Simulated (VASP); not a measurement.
# Zr2TeS (R-3m) in VASP: a series of runs, part 2 of 3

VASP 6.6.1. The steps go on from the part before.

### 3 Single point, PBEsol

This run uses another cell than the first one, of 20.66 Å³/atom, 1.002 times its volume.

Contents of INCAR:

```
SYSTEM = Zr2TeS
  PREC = Accurate
  ENCUT = 520
  EDIFF = 1E-7
  ISMEAR = 0
  SIGMA = 0.1
  LREAL = .False.
  LASPH = .True.
  NELM = 100
  ALGO = Normal
  ISIF = 2
  LWAVE = .False.
  LCHARG = .True.
  GGA = PS
  LELF = .True.
  LVHAR = .True.
  NBANDS = 26
```

Contents of KPOINTS:

```
Automatic mesh
0
Gamma
  6 6 6
  0 0 0
```

Contents of POSCAR:

```
Zr2TeS
1.0
    1.8912908793      1.0919372983      6.6708965652
   -1.8912908793      1.0919372983      6.6708965652
    0.0000000000     -2.1838745966      6.6708965653
Zr Te S
2 1 1
Direct
    0.2280498987      0.2280498987      0.2280498987
    0.7719501013      0.7719501013      0.7719501013
    0.0000000000      0.0000000000      0.0000000000
    0.5000000000      0.5000000000      0.5000000000
```

Potentials or basis: VASP PAW PBE potentials, release 64 (Zr_sv, Te, S).

Started as:

```console
> cat potpaw_PBE.64/Zr_sv/POTCAR potpaw_PBE.64/Te/POTCAR potpaw_PBE.64/S/POTCAR > POTCAR
> mpirun -np 1 vasp_std > vasp.out
```

OUTCAR:

```text
SYSTEM = Zr2TeS
   PREC = Accurate
   ENCUT = 520
   EDIFF = 1E-7
   ISMEAR = 0
   LREAL = .False.
   LASPH = .True.
   NELM = 100
   ISIF = 2
   GGA = PS

 ion  position               nearest neighbor table
   1  0.228  0.228  0.228-   4 2.51   4 2.51   4 2.51   3 3.03   3 3.03   3 3.03   2 3.29   2 3.29
                             2 3.29
   2  0.772  0.772  0.772-   4 2.51   4 2.51   4 2.51   3 3.03   3 3.03   3 3.03   1 3.29   1 3.29
                             1 3.29
   3  0.000  0.000  0.000-   2 3.03   2 3.03   1 3.03   1 3.03   2 3.03   1 3.03
   4  0.500  0.500  0.500-   1 2.51   1 2.51   2 2.51   2 2.51   1 2.51   2 2.51

  LATTYP: Found a trigonal (rhomboedric) cell.
 ALAT       =     7.0192712754
 COS(alpha) =     0.8548013435

  Lattice vectors:

 A1 = (   1.8912908793,   1.0919372983,   6.6708965652)
 A2 = (  -1.8912908793,   1.0919372983,   6.6708965652)
 A3 = (   0.0000000000,  -2.1838745966,   6.6708965653)

Analysis of symmetry for initial positions (statically):
=====================================================================
 Subroutine PRICEL returns:
 Original cell was already a primitive cell.

 Routine SETGRP: Setting up the symmetry group for a
 trigonal (rhombohedral) supercell.

 Subroutine GETGRP returns: Found 12 space group operations
 (whereof 12 operations were pure point group operations)
 out of a pool of 12 trial point group operations.

The static configuration has the point symmetry D_3d.

Analysis of symmetry for dynamics (positions and initial velocities):
=====================================================================
 Subroutine PRICEL returns:
 Original cell was already a primitive cell.

 Routine SETGRP: Setting up the symmetry group for a
 trigonal (rhombohedral) supercell.

 Subroutine GETGRP returns: Found 12 space group operations
 (whereof 12 operations were pure point group operations)
 out of a pool of 12 trial point group operations.

The dynamic configuration has the point symmetry D_3d.

 Subroutine INISYM returns: Found 12 space group operations
 (whereof 12 operations are pure point group operations),
 and found     1 'primitive' translations

----------------------------------------------------------------------------------------

                                     Primitive cell

  volume of cell :      82.6593

  direct lattice vectors                    reciprocal lattice vectors
     1.891290879  1.091937298  6.670896565     0.264369699  0.152633917  0.049968296
    -1.891290879  1.091937298  6.670896565    -0.264369699  0.152633917  0.049968296
     0.000000000 -2.183874597  6.670896565     0.000000000 -0.305267833  0.049968296

  length of vectors
     7.019271275  7.019271275  7.019271275     0.309330375  0.309330375  0.309330375

  position of ions in fractional coordinates (direct lattice)
     0.228049899  0.228049899  0.228049899
     0.771950101  0.771950101  0.771950101
     0.000000000  0.000000000  0.000000000
     0.500000000  0.500000000  0.500000000

  ion indices of the primitive-cell ions
   primitive index   ion index
                 1           1
                 2           2
                 3           3
                 4           4

----------------------------------------------------------------------------------------
[... 27 lines left out ...]
  0.000000  0.000000  0.000000      1.000000
  0.166667  0.000000 -0.000000      6.000000
  0.333333  0.000000 -0.000000      6.000000
  0.500000  0.000000 -0.000000      3.000000
  0.166667  0.166667 -0.000000      6.000000
  0.333333  0.166667 -0.000000     12.000000
[... 16 lines left out ...]
  0.500000  0.500000  0.166667      6.000000
 -0.333333  0.500000  0.166667     12.000000
 [... further k-points ...]
   k-points           NKPTS =     32   k-points in BZ     NKDIM =     32   number of bands    NBANDS=     26
   number of dos      NEDOS =    301   number of ions     NIONS =      4
   total plane-waves  NPLWV = 157464
   dimension x,y,z NGX =    54 NGY =   54 NGZ =   54
   dimension x,y,z NGXF=   108 NGYF=  108 NGZF=  108
   ions per type =               2   1   1
   NGX,Y,Z   is equivalent  to a cutoff of  12.79, 12.79, 12.79 a.u.
   NGXF,Y,Z  is equivalent  to a cutoff of  25.58, 25.58, 25.58 a.u.
 SYSTEM =  Zr2TeS
   PREC   = accura    normal or accurate (medium, high low for compatibility)
   ISTART =      0    job   : 0-new  1-cont  2-samecut
   ICHARG =      2    charge: 1-file 2-atom 10-const
   ISPIN  =      1    spin polarized calculation?
   LNONCOLLINEAR =      F non collinear calculations
   LSORBIT =      F    spin-orbit coupling
   LASPH  =      T    aspherical Exc in radial PAW
   ENCUT  =  520.0 eV  38.22 Ry    6.18 a.u.  13.05 13.05 13.05*2*pi/ulx,y,z
   NELM   =    100;   NELMIN=  2; NELMDL= -5     # of ELM steps
   EDIFF  = 0.1E-06   stopping-criterion for ELM
   LREAL  =      F    real-space projection
   EDIFFG = 0.1E-05   stopping-criterion for IOM
   NSW    =      0    number of steps for IOM
   IBRION =     -1    ionic relax: 0-MD 1-quasi-New 2-CG
   NFREE  =      0    steps in history (QN), initial steepest desc. (CG)
   ISIF   =      2    stress and relaxation
   ISYM   =      2    0-nonsym 1-usesym 2-fastsym
   POTIM  = 0.5000    time-step for ionic-motion
   TEBEG  =    0.0;   TEEND  =   0.0 temperature during run
   PSTRESS=    0.0 pullay stress
   NELECT =      36.0000    total number of electrons
   NUPDOWN=      -1.0000    fix difference up-down
   EMIN   =  10.00;   EMAX   =-10.00  energy-range for DOS
   EFERMI =   0.00;   METHOD = LEGACY
   ISMEAR =     0;   SIGMA  =   0.10  broadening in eV -4-tet -1-fermi 0-gaus
   EFERMI_NEDOS =   21; number of points for ismear=-14 and -15
   IALGO  =     38    algorithm
   IMIX   =      4    mixing-type and parameters
     AMIX     =   0.40;   BMIX     =  1.00
     AMIX_MAG =   1.60;   BMIX_MAG =  1.00
  volume/ion in A,a.u.               =      20.66       139.45
  Fermi-wavevector in a.u.,A,eV,Ry     =   1.240924  2.345006 20.951506  1.539892
  Thomas-Fermi vector in A             =   2.375344
   LORBIT       =      0    0 simple, 1 ext, 2 COOP (PROOUT), +10 PAW based schemes
   GGA     = PS    functional components
   LHFCALC =     F    Hartree Fock is set to
   AEXX    =    0.0000 exact exchange contribution
   IVDW    =     0    specifies the selected vdW correction
   LEPSILON=     F    determine dielectric tensor
   LRPA    =     F    only Hartree local field effects (RPA)
 non-spin polarized calculation
 Gauss-broadening in eV      SIGMA  =   0.10
  energy-cutoff  :      520.00
  volume of cell :       82.66
 maximum number of plane-waves:      2239
 NGX is ok and might be reduce to    54
   NGX = 27   NGY = 27   NGZ = 27

 number of electron      36.0000001 magnetization

 Free energy of the ion-electron system (eV)
  ---------------------------------------------------
  ext. energy  EPLUGINS =         0.00000000
  ---------------------------------------------------
  free energy    TOTEN  =       -31.00695182 eV

  energy without entropy =      -30.99521926  energy(sigma->0) =      -31.00108554

 E-fermi :  10.2471     XC(G=0): -11.1997

 val. band max:       10.2218826694   @ k =   0.5000   0.5000   0.5000
 cond. band min:      10.2490121944   @ k =   0.3333   0.3333   0.1667
 fundamental gap:      0.0271295250
 Fermi energy:        10.2471351721

 k-point     1 :       0.0000    0.0000    0.0000
  band No.  band energies     occupation
      1     -39.1558      2.00000
      2     -39.0950      2.00000
      3     -17.5228      2.00000
      4     -17.2526      2.00000
      5     -17.2526      2.00000
      6     -17.1727      2.00000
[... 685 lines left out ...]
     25      13.8506      0.00000
     26      14.1538      0.00000

 [... further k-points ...]

------------------------ aborting loop because EDIFF is reached ----------------------------------------

  FORCE on cell =-STRESS in cart. coord.  units (eV):
  Direction    XX          YY          ZZ          XY          YZ          ZX
  --------------------------------------------------------------------------------------
  -------------------------------------------------------------------------------------
  Total        0.1091698      0.1091698     -0.0430268      0.0000000     -0.0000000      0.0000000
  in kB        2.1160285      2.1160285     -0.8339843      0.0000000     -0.0000000      0.0000000
  external PRESSURE =       1.1326909 kB  Pullay stress =       0.0000000 kB

 VOLUME and BASIS-vectors are now :
 -----------------------------------------------------------------------------
  energy-cutoff  :      520.00
  volume of cell :       82.66
      direct lattice vectors                 reciprocal lattice vectors
     1.891290879  1.091937298  6.670896565     0.264369699  0.152633917  0.049968296
    -1.891290879  1.091937298  6.670896565    -0.264369699  0.152633917  0.049968296
     0.000000000 -2.183874597  6.670896565     0.000000000 -0.305267833  0.049968296

 POSITION                                       TOTAL-FORCE (eV/Angst)
 -----------------------------------------------------------------------------------
      0.00000      0.00000      4.56389        -0.000000      0.000000      0.040886
      0.00000      0.00000     15.44880        -0.000000     -0.000000     -0.040886
      0.00000      0.00000      0.00000         0.000000     -0.000000      0.000000
      0.00000      0.00000     10.00634        -0.000000     -0.000000     -0.000000
 -----------------------------------------------------------------------------------
    total drift:                               -0.000000      0.000000     -0.000000

  FREE ENERGIE OF THE ION-ELECTRON SYSTEM (eV)
  ---------------------------------------------------
  free  energy   TOTEN  =       -31.0069518163 eV

  energy  without entropy=      -30.9952192604  energy(sigma->0) =      -31.00108554
```

OSZICAR:

```text
N       E                     dE             d eps       ncg     rms          rms(c)
DAV:   1     0.294911470331E+03    0.29491E+03   -0.17830E+04  1664   0.130E+03
DAV:   2    -0.912695333703E+01   -0.30404E+03   -0.29674E+03  1978   0.355E+02
DAV:   3    -0.311114889471E+02   -0.21985E+02   -0.21751E+02  2834   0.774E+01
DAV:   4    -0.324813771840E+02   -0.13699E+01   -0.13650E+01  2282   0.171E+01
DAV:   5    -0.325458023397E+02   -0.64425E-01   -0.64415E-01  2526   0.303E+00    0.227E+01
DAV:   6    -0.310811330993E+02    0.14647E+01   -0.42029E+00  1886   0.110E+01    0.990E+00
DAV:   7    -0.310194458422E+02    0.61687E-01   -0.74713E-01  2792   0.415E+00    0.295E+00
DAV:   8    -0.310095344189E+02    0.99114E-02   -0.11988E-01  1980   0.189E+00    0.489E-01
DAV:   9    -0.310068527883E+02    0.26816E-02   -0.14398E-02  2038   0.637E-01    0.218E-01
DAV:  10    -0.310069396645E+02   -0.86876E-04   -0.82208E-04  2354   0.208E-01    0.741E-02
DAV:  11    -0.310069541663E+02   -0.14502E-04   -0.37091E-05  2426   0.432E-02    0.361E-02
DAV:  12    -0.310069524873E+02    0.16791E-05   -0.55989E-06  2150   0.162E-02    0.629E-03
DAV:  13    -0.310069518707E+02    0.61656E-06   -0.66290E-07  2262   0.501E-03    0.222E-03
DAV:  14    -0.310069517693E+02    0.10144E-06   -0.39772E-08  1062   0.129E-03    0.161E-03
DAV:  15    -0.310069518163E+02   -0.47050E-07   -0.15858E-08  1008   0.986E-04
   1 F= -.31006952E+02 E0= -.31001086E+02  d E =-.117326E-01
```

stdout:

```text
POSCAR found type information on POSCAR ZrTeS
 POSCAR found :  3 types and       4 ions
 scaLAPACK will be used
 -----------------------------------------------------------------------------
|                                                                             |
|                                                                             |
|     You enforced a specific xc type in the INCAR file but a different       |
|     I HOPE YOU KNOW WHAT YOU ARE DOING!                                     |
|                                                                             |
 -----------------------------------------------------------------------------

 LDA part: xc-table for (Slater+PW92), standard interpolation
 POSCAR, INCAR and KPOINTS ok, starting setup
 FFT: planning ... GRIDC
 FFT: planning ... GRID_SOFT
 FFT: planning ... GRID
 WAVECAR not read
 entering main loop
```

It took 2.8 min on 1 thread of Intel Xeon Platinum 8488C (Sapphire Rapids), shared host; peak memory 0.39 GiB.

What came out:

```yaml
Free_energy: -31.0070 eV
Pressure: 0.1 GPa
Largest_force: 0.041 eV/Å
Band_gap_on_the_k_mesh: zero (band 18 reaches 11.26 eV, above the bottom of band 19 at 9.95 eV)
```

Forces in eV/Å, atoms in the order of the input:
```
Zr   0.000  0.000  0.041
Zr   0.000  0.000 -0.041
Te   0.000  0.000  0.000
S    0.000  0.000  0.000
```

Stress tensor (GPa, compression positive):
```
 0.21  0.00  0.00
 0.00  0.21  0.00
 0.00  0.00 -0.08
```

Levels at points of the mesh, in eV from the Fermi level:
```
           k point  band 16  band 17  band 18  band 19  band 20  band 21
(0.00, 0.00, 0.00)    -1.22    -0.72    -0.72    -0.29     0.01     0.01
(0.50, 0.00, 0.00)    -2.54    -2.32     1.02     1.14     1.16     1.57
(0.50, 0.50, 0.00)    -2.90    -2.29     0.43     0.85     1.45     1.79
(0.50, 0.50, 0.50)    -1.82    -1.02    -1.02    -0.03     0.86     1.53
```

Caveat: the PAW data sets were made with another functional, which shifts forces and pressure a little; spin-orbit coupling is left out, which moves the levels of the heavy elements.

### 4 Relaxation of cell and atoms, PBEsol

Contents of INCAR:

```
SYSTEM = Zr2TeS
PREC = Accurate
ENCUT = 600
EDIFF = 1E-7
ISMEAR = 0
SIGMA = 0.1
LREAL = .False.
LASPH = .True.
NELM = 100
ALGO = Normal
ISIF = 3
LWAVE = .False.
LCHARG = .False.
GGA = PS
IBRION = 2
NSW = 100
EDIFFG = -0.05
```

KPOINTS is that of step 3.

Contents of POSCAR:

```
Zr2TeS
1.0
    1.9387902078      1.1193610484      6.3320623031
   -1.9387902078      1.1193610484      6.3320623031
    0.0000000000     -2.2387220967      6.3320623031
Zr Te S
2 1 1
Direct
    0.2500000000      0.2500000000      0.2500000000
    0.7500000000      0.7500000000      0.7500000000
    0.0000000000      0.0000000000      0.0000000000
    0.5000000000      0.5000000000      0.5000000000
```

Started as:

```console
> cat potpaw_PBE.64/Zr_sv/POTCAR potpaw_PBE.64/Te/POTCAR potpaw_PBE.64/S/POTCAR > POTCAR
> mpirun -np 1 vasp_std > vasp.out
```

It took 31 min on 1 thread of Intel Xeon Platinum 8488C (Sapphire Rapids), shared host; peak memory 0.45 GiB.

It converged, with:

- Free energy: -31.0070 eV
- Relaxed volume: 20.71 Å³/atom
- Relaxed cell: a = 6.975 Å, b = 6.975 Å, c = 6.975 Å, α = 31.63°, β = 31.63°, γ = 31.63°
- Space group after relaxing (to 0.05 Å): R-3m (No. 166)
- Energy gained by relaxing: 413.6 meV/atom
- Ionic steps: 15
- Pressure after relaxing: 0.0 GPa
- Largest force after relaxing: 0.033 eV/Å
- Band gap on the k mesh: zero (band 18 reaches 11.25 eV, above the bottom of band 19 at 10.03 eV)

Forces in eV/Å, atoms in the order of the input:
```
Zr   0.000  0.000 -0.033
Zr   0.000  0.000  0.033
Te   0.000  0.000  0.000
S    0.000  0.000  0.000
```

Stress tensor (GPa, compression positive):
```
-0.19  0.00  0.00
 0.00 -0.19  0.00
 0.00  0.00  0.29
```

The path:
```csv
step,energy change (eV),largest force (eV/Å),pressure (GPa),volume (Å³)
1,0.0000,2.2268,3.33,82.45
2,-0.4033,2.0150,-5.49,87.67
3,-0.5464,1.9412,-12.97,95.80
4,-0.6685,1.8392,-12.98,95.79
5,-0.9731,1.3079,-12.50,95.75
6,-1.1014,0.8723,-9.11,95.68
7,-1.1498,0.1498,-10.85,95.71
8,-1.3271,0.0665,-8.96,92.86
9,-1.5947,0.1711,-2.55,85.92
10,-1.6162,0.2720,0.98,83.12
11,-1.6169,0.2574,0.42,83.53
12,-1.6239,0.2189,0.38,83.49
13,-1.6400,0.0816,0.26,83.34
14,-1.6516,0.0185,0.06,83.01
15,-1.6545,0.0330,-0.03,82.84
```

Final structure:
```cif
data_structure
_symmetry_space_group_name_H-M 'P 1'
_symmetry_Int_Tables_number 1
_cell_length_a 6.9746
_cell_length_b 6.9746
_cell_length_c 6.9746
_cell_angle_alpha 31.627
_cell_angle_beta 31.627
_cell_angle_gamma 31.627
_cell_volume 82.84
loop_
_atom_site_label
_atom_site_type_symbol
_atom_site_fract_x
_atom_site_fract_y
_atom_site_fract_z
_atom_site_occupancy
Zr1 Zr 0.22802 0.22802 0.22802 1
Zr2 Zr 0.77198 0.77198 0.77198 1
Te1 Te 0.00000 0.00000 0.00000 1
S1 S 0.50000 0.50000 0.50000 1
```

Levels at points of the mesh, in eV from the Fermi level:
```tsv
k point	band 15	band 16	band 17	band 18	band 19	band 20	band 21	band 22
(0.00, 0.00, 0.00)	-1.27	-1.27	-0.81	-0.81	-0.21	0.01	0.01	1.29
(0.50, 0.00, 0.00)	-4.44	-2.62	-2.28	1.01	1.08	1.13	1.57	1.66
(0.50, 0.50, 0.00)	-3.86	-2.89	-2.38	0.44	0.81	1.37	1.71	2.31
(0.50, 0.50, 0.50)	-1.90	-1.90	-1.06	-1.06	0.02	0.79	1.51	1.51
```

Caveat: the PAW data sets were made with another functional, which shifts forces and pressure a little; spin-orbit coupling is left out, which moves the levels of the heavy elements; the relaxation stopped at a loose force limit of 0.05 eV/Å, so its end isn't a converged minimum.

(Continued in part 3 of 3.)
